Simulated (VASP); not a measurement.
Set up this calculation in VASP 6.6.1, as the native input.

```
Task                   : single point
Functional             : PBE
Potentials or basis    : VASP PAW PBE potentials, release 64 (Zr_sv, O)
Cutoff                 : 600 eV
k mesh                 : 4 × 4 × 4
Occupations            : gaussian, width 0.1 eV
Spin                   : no spin polarisation
Dipole correction      : no
Further INCAR settings : ALGO = Normal; EDIFF = 1e-06; NBANDS = 60
```

The structure of ZrO2 lies in POSCAR:

```
ZrO2
1.0
    5.2834025400      0.0000000000      0.0000000000
    0.0000000000      5.0746664800      0.0000000000
    0.0000000000      0.0000000000      5.1011080300
Zr O
4 8
Direct
    0.0302740600      0.7335374500      0.7490553700
    0.5302740600      0.2664625500      0.7490553700
    1.0302740600      0.2664625500      0.2490553700
    0.5302740600      0.7335374500      0.2490553700
    0.2601509600      0.5000000000      0.4990553700
    0.3953049100      1.0000000000      0.4990553700
    0.8953049100      0.0000000000      0.4990553700
    0.7601509600      0.5000000000      0.4990553700
    0.1652432100      1.0000000000     -0.0009446300
    0.8003971600      0.5000000000     -0.0009446300
    0.6652432100      0.0000000000     -0.0009446300
    0.3003971600      0.5000000000     -0.0009446300
```

The input as run:

INCAR

```
SYSTEM = ZrO2
PREC = Accurate
ENCUT = 600
EDIFF = 1E-6
ISMEAR = 0
SIGMA = 0.1
LREAL = .False.
LASPH = .True.
NELM = 120
ALGO = Normal
ISIF = 2
LWAVE = .False.
LCHARG = .True.
GGA = PE
LELF = .True.
LVHAR = .True.
NBANDS = 60
GGA_COMPAT = .False.
```

KPOINTS

```
Automatic mesh
0
Gamma
  4 4 4
  0 0 0
```

Potentials or basis: VASP PAW PBE potentials, release 64 (Zr_sv, O).

Command:

```sh
$ cat potpaw_PBE.64/Zr_sv/POTCAR potpaw_PBE.64/O/POTCAR > POTCAR
$ mpirun -np 1 vasp_std > vasp.out
```

Results of the run:

```yaml
Pressure: 9.9 GPa
Largest_force: 0.776 eV/Å
Band_gap_on_the_k_mesh: 3.42 eV (least direct gap 3.61 eV)
```

Caveat: the cell stands under pressure.

Wall time 8.8 min on 1 thread of Oxide Virtual Turin-like Processor, with other jobs on the host, peak memory 0.34 GiB.
